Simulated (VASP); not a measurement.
BaTe:

```
Ba Te
1.0
     0.00000    3.91416    3.91416
     3.91416    0.00000    3.91416
     3.91416    3.91416    0.00000
Ba Te
1 1
Direct
  0.00000 0.00000 0.00000
  0.25000 0.25000 0.25000
```

Base run:

```yaml
Program: VASP 6.6.1
Functional: HF
Potentials_or_basis: VASP PAW PBE potentials, release 64 (Ba_sv, Te)
Cutoff: 520 eV
k_mesh: 4 × 4 × 4
Occupations: gaussian, width 0.01 eV
Spin: no spin polarisation
```

Its results: band gap on the k mesh 8.24 eV (least direct gap 8.66 eV); pressure 1.7 GPa.

Problem. The run is repeated on the same cell with these changes: functional from HF to PBE0; share of exact exchange from 1 to 0.25. What comes out?

Solution. Band gap on the k mesh 3.98 eV (least direct gap 4.41 eV); pressure 0.0 GPa.

Caveats: the structure was generated, so it needn't be the stable form of BaTe; the PAW data sets were made with another functional, which shifts forces and pressure a little; spin-orbit coupling is left out, which moves the levels of the heavy elements.

A k mesh can miss the band edges.

Wall time of the runs with 2 atoms in the input: PBE0 single point, 26 min; HF single point, 30 min. They ran on one MPI rank of Intel Xeon Platinum 8375C (Ice Lake). Launch command: `mpirun -np 1 vasp_std > vasp.out`. The times give a sense of scale, and aren't a controlled comparison. The hosts were shared with other jobs.
